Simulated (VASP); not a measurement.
Wanted: the native input for a VASP 6.6.1 run.

```yaml
Task: single point
Functional: PBE
Potentials_or_basis: VASP PAW PBE potentials, release 64 (Mo_sv, Se)
Cutoff: 520 eV
k_mesh: 12 × 12 × 6
Occupations: gaussian, width 0.05 eV
Spin: collinear spin
Starting_moments: "[3.0, -3.0, 0.0, 0.0] μB"
Hubbard_terms: Mo d U = 6.0 eV
Dipole_correction: no
Further_INCAR_settings: ALGO = Normal; EDIFF = 1e-06; NBANDS = 32
```

The structure of MoSe lies in POSCAR:

```
MoSe
1.0
    0.0000000000      2.6825441072      2.6825441073
    5.3373433050      2.6825441072      2.6825441073
    5.3373433050      5.3650882146      0.0000000001
Mo Se
2 2
Direct
    0.5000000000      0.5000000000      0.0000000000
    0.5000000000      0.5000000000      0.5000000000
    0.0000000000      0.0000000000      0.0000000000
    0.0000000000      0.0000000000      0.5000000000
```

One way to write it, as run:

INCAR

```
PREC = Accurate
ENCUT = 520
EDIFF = 1E-6
ISMEAR = 0
SIGMA = 0.05
LREAL = F
LASPH = T
NELM = 150
ALGO = Normal
ISIF = 2
LWAVE = F
LCHARG = F
ISPIN = 2
MAGMOM = 3 -3 0 0
LORBIT = 11
LMAXMIX = 4
LDAU = T
LDAUTYPE = 2
LDAUL = 2 -1
LDAUU = 6 0
LDAUJ = 0 0
LDAUPRINT = 1
GGA = PE
NBANDS = 32
```

KPOINTS

```
Automatic mesh
0
Gamma
  12 12 6
```

Potentials or basis: VASP PAW PBE potentials, release 64 (Mo_sv, Se).

Run with:

```sh
$ cat potpaw_PBE.64/Mo_sv/POTCAR potpaw_PBE.64/Se/POTCAR > POTCAR
$ mpirun -np 1 vasp_std > vasp.out
```

Results of the run:

| Item | Value |
| --- | --- |
| Pressure | 19.0 GPa |
| Band gap on the k mesh | zero (filled and empty bands overlap) |
| Net moment | 0.00 μB per cell |
| Site moments | Mo +3.53, -3.53; Se +0.02, -0.02 μB |
| Valence electrons inside the program's atomic spheres | Mo 12.36; Se 4.00 |

Caveat: the cell stands under pressure.

It took 16 min on 1 thread of AMD EPYC (Zen 3) (shared host), peak memory 0.53 GiB.
